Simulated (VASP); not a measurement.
Set up this calculation in VASP 6.6.1, as the native input.

| Quantity | Value |
| --- | --- |
| Task | single point |
| Functional | PBE |
| Potentials or basis | VASP PAW PBE potentials, release 64 (Cd, Te) |
| Cutoff | 500 eV |
| k mesh | 6 × 6 × 6 |
| Occupations | gaussian, width 0.01 eV |
| Spin | non-collinear spin, zero start, spin-orbit coupling |
| Starting moments | [[0.0, 0.0, 0.0], [0.0, 0.0, 0.0]] μB |
| Dipole correction | no |
| Further INCAR settings | ALGO = Normal; EDIFF = 1e-06; NBANDS = 30 |

The structure of CdTe lies in POSCAR:

```
CdTe
1.0
    0.0000000000      3.2050000000      3.2050000000
    3.2050000000      0.0000000000      3.2050000000
    3.2050000000      3.2050000000      0.0000000000
Cd Te
1 1
Direct
    0.0000000000      0.0000000000      0.0000000000
    0.7500000000      0.7500000000      0.7500000000
```

The input as run:

INCAR

```
ALGO = Normal
EDIFF = 1E-6
ENCUT = 500
GGA = PE
GGA_COMPAT = F
ISIF = 2
ISMEAR = 0
LASPH = T
LCHARG = T
LORBIT = 11
LORBMOM = T
LREAL = F
LSORBIT = T
LVHAR = T
LWAVE = F
MAGMOM = 0 0 0 0 0 0
NBANDS = 30
NELM = 200
PREC = Accurate
SIGMA = 0.01
```

KPOINTS

```
k-points
0
Gamma
  6 6 6
```

Potentials or basis: VASP PAW PBE potentials, release 64 (Cd, Te).

Command:

```bash
$ cat potpaw_PBE.64/Cd/POTCAR potpaw_PBE.64/Te/POTCAR > POTCAR
$ mpirun -np 1 vasp_ncl > vasp.out
```

Results of the run:

```yaml
Pressure: 4.4 GPa
Net_moment: 0.00 μB per cell
Valence_electrons_inside_the_program's_atomic_spheres: Cd 10.35; Te 3.45
```

Caveat: the cell stands under pressure.

It took 110 s on 1 thread of Intel(R) Xeon(R) Platinum 8375C CPU @ 2.90GHz (Ice Lake), with other jobs on the host, peak memory 0.4 GiB.
